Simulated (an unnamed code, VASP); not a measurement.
## Eu in VASP and in the unnamed code

```
Eu
1.0
    -2.30300    2.30300    2.30300
     2.30300   -2.30300    2.30300
     2.30300    2.30300   -2.30300
Eu
1
Direct
  0.00000 0.00000 0.00000
```

Alike in both runs: task single point; functional PBEsol; k mesh 8 × 8 × 8; occupations fermi-dirac, width 0.05 eV; collinear spin.

|  | VASP | unnamed code |
| --- | --- | --- |
| version | VASP 6.6.1 | unnamed code |
| potentials or method | VASP PAW PBE potentials, release 64 (Eu) | unnamed-code PAW |
| plane-wave cutoff (eV) | 520 | 420 |
| valence electrons in the cell | 17 | 17 |

```csv
,VASP,unnamed code,unnamed code less VASP
gap on the k mesh at the Fermi level (eV),none,none,-
pressure (GPa),-2.9,-2.6,+0.28
net moment per atom (μB),7.37,7.37,-0.003
size of the moment on the site where the two differ most (μB),6.71,7.10,+0.387
```

VASP's potentials were made for PBE, not for PBEsol. Site moments also hang on the region over which each program counts them. A gap of «none» marks a metal or a gap that the smearing closes.

Spin-orbit coupling is off throughout.

Cost of the runs:

|  | VASP | unnamed code |
| --- | --- | --- |
| wall time | not given | 3 s |
| run on | 1 core | 2 threads |
| processor | Intel Xeon Platinum 8488C (Sapphire Rapids) | Arm Neoverse V1 |
| launch command | `mpirun -np 1 vasp_std > vasp.out` | `dft run input.yaml --threads 2 --pin off --max-ram 5632MiB --backend cpu --events-out ev --progress --plain --runs-dir out` |

Each time is that of a single run on a host shared with other jobs, which can slow it. A run may also have computed things that aren't shown. The unnamed code was a development build. These times show the scale of the cost.
